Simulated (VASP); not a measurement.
**Sc2SnSe5: single point with PBE**

Crystal: Sc2SnSe5.

```
Sc Sn Se
1.0
    -3.84179    3.84179    5.20458
     3.84179   -3.84179    5.20458
     3.84179    3.84179   -5.20458
Sc Sn Se
2 1 5
Cartesian
  0.0000 0.0000 7.6092
  0.0000 0.0000 2.8000
  0.0000 0.0000 0.0000
  1.8647 1.8647 5.2046
  1.9771 1.9771 0.0000
  -1.8647 1.8647 5.2046
  1.8647 -1.8647 5.2046
  0.0000 0.0000 5.2046
```

The cell was generated, and may not be a known phase.

```
Program                : VASP 6.6.1
Task                   : single point
Functional             : PBE
Potentials or basis    : VASP PAW PBE potentials, release 64 (Sc_sv, Sn_d, Se)
Cutoff                 : 520 eV
k mesh                 : 3 × 3 × 3
Occupations            : gaussian, width 0.15 eV
Spin                   : no spin polarisation
Dipole correction      : no
Further INCAR settings : ALGO = Normal; EDIFF = 1e-06; NBANDS = 43
```

* Pressure: -0.2 GPa
* Largest force: 0.052 eV/Å
* Band gap on the k mesh: zero (bands 33 and 34 overlap by 0.19 eV)

Forces on the atoms (eV/Å):
```
Sc   0.000  0.000  0.052
Sc   0.000  0.000 -0.052
Sn   0.000  0.000  0.000
Se  -0.002 -0.002  0.000
Se   0.002  0.002  0.000
Se   0.002 -0.002  0.000
Se  -0.002  0.002  0.000
Se   0.000  0.000  0.000
```

Stress tensor (GPa, compression positive):
```
-0.38  0.00  0.00
 0.00 -0.38  0.00
 0.00  0.00  0.18
```

Levels at points of the mesh, in eV from the Fermi level:
```
           k point  band 31  band 32  band 33  band 34  band 35  band 36
(0.00, 0.00, 0.00)    -0.50    -0.50    -0.11     0.18     0.18     0.26
```

It took 2.5 min on 1 thread of Intel(R) Xeon(R) Platinum 8375C CPU @ 2.90GHz (Ice Lake), with other jobs on the host, peak memory 0.47 GiB.

Caveat: semilocal functionals underestimate gaps, and a narrow one can read as zero; spin-orbit coupling is left out, which moves the levels of the heavy elements.
